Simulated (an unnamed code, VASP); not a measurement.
**One calculation of AlB3Sb4, two programs**

POSCAR

```
AlB3Sb4
1.0
   -2.7815353801      2.7815353801      5.5242488588
    2.7815353801     -2.7815353801      5.5242488588
    2.7815353801      2.7815353801     -5.5242488588
B Sb Al
3 4 1
Direct
    0.7500000000      0.2500000000      0.5000000000
    0.5000000000      0.5000000000      0.0000000000
    0.2500000000      0.7500000000      0.5000000000
    0.1402355735      0.5942214578      0.0000000000
    0.8597644265      0.8597644265      0.4539858843
    0.5942214578      0.1402355735      0.0000000000
    0.4057785422      0.4057785422      0.5460141157
    0.0000000000      0.0000000000      0.0000000000
```

INCAR.step1

```
PREC = Accurate
ENCUT = 520
ISMEAR = 0
SIGMA = 0.01
LREAL = False
LASPH = True
NELM = 80
NBANDS = 26
GGA = PE
ALGO = Normal
EDIFF = 1E-4
LWAVE = True
LCHARG = False
```

The input INCAR.step2:

```
PREC = Accurate
ENCUT = 520
EDIFF = 1E-6
ISMEAR = 0
SIGMA = 0.01
LREAL = False
LASPH = True
NELM = 80
ALGO = Normal
ISIF = 2
LWAVE = False
LCHARG = False
METAGGA = R2SCAN
LMIXTAU = True
NBANDS = 26
ISTART = 1
```

The input KPOINTS:

```
regular mesh
0
Gamma
  6 6 6
```

Input for the unnamed code:

```yaml
crystal:
  lattice:
    - [-2.7815353801, 2.7815353801, 5.5242488588]
    - [2.7815353801, -2.7815353801, 5.5242488588]
    - [2.7815353801, 2.7815353801, -5.5242488588]
  atoms:
    - { symbol: B, position: [0.75, 0.25, 0.5] }
    - { symbol: Sb, position: [0.1402355735, 0.5942214578, 0.0] }
    - { symbol: B, position: [0.5, 0.5, 0.0] }
    - { symbol: Sb, position: [0.8597644265, 0.8597644265, 0.4539858843] }
    - { symbol: B, position: [0.25, 0.75, 0.5] }
    - { symbol: Sb, position: [0.5942214578, 0.1402355735, 0.0] }
    - { symbol: Al, position: [0.0, 0.0, 0.0] }
    - { symbol: Sb, position: [0.4057785422, 0.4057785422, 0.5460141157] }
kpoints:
  mp_grid: { grid: [6, 6, 6] }
hamiltonian:
  xc: r2scan
scf:
  occupations: { method: fixed }
  n_extra_bands: 6
output:
  forces: true
  stress: true
  eigenvalues: true
```

Alike in both runs: task single point; functional r2SCAN; k mesh 6 × 6 × 6; no spin polarisation.

|  | VASP | unnamed code |
| --- | --- | --- |
| version | VASP 6.6.1 | unnamed code |
| potentials or method | VASP PAW PBE potentials, release 64 (B, Sb, Al) | plane waves, PAW |
| plane-wave cutoff (eV) | 520 | 500 |
| occupations | gaussian, width 0.01 eV | fixed |
| valence electrons in the cell | 32 | 72 |

|  | VASP | unnamed code | unnamed code less VASP |
| --- | --- | --- | --- |
| gap on the k mesh at the Fermi level (eV) | 0.43 | 0.44 | +0.005 |
| pressure (GPa) | -2.1 | -2.4 | -0.30 |
| rms of the force components (eV/Å) | 0.018 | 0.015 | -0.0030 |

VASP's potentials were made for PBE, not for r2SCAN. VASP's potentials hold 32 valence electrons a cell and the unnamed code's 72, so a difference there can come from the potentials and not from the codes.

Spin-orbit coupling is off throughout.

Cost of the runs:

|  | unnamed code | VASP |
| --- | --- | --- |
| wall time | 23 s | not given |
| run on | 2 threads | 1 core |
| processor | Arm Neoverse V1 | Intel Xeon 6975P-C (Granite Rapids) |
| launch command | `dft run input.yaml --threads 2 --pin off --max-ram 3686MiB --backend cpu --events-out ev --progress --plain --runs-dir out` | `mpirun -np 1 vasp_std > vasp.out` |

Each time is that of a single run on a host shared with other jobs, which can slow it. A time includes anything else that the run computed. The unnamed code was a development build.
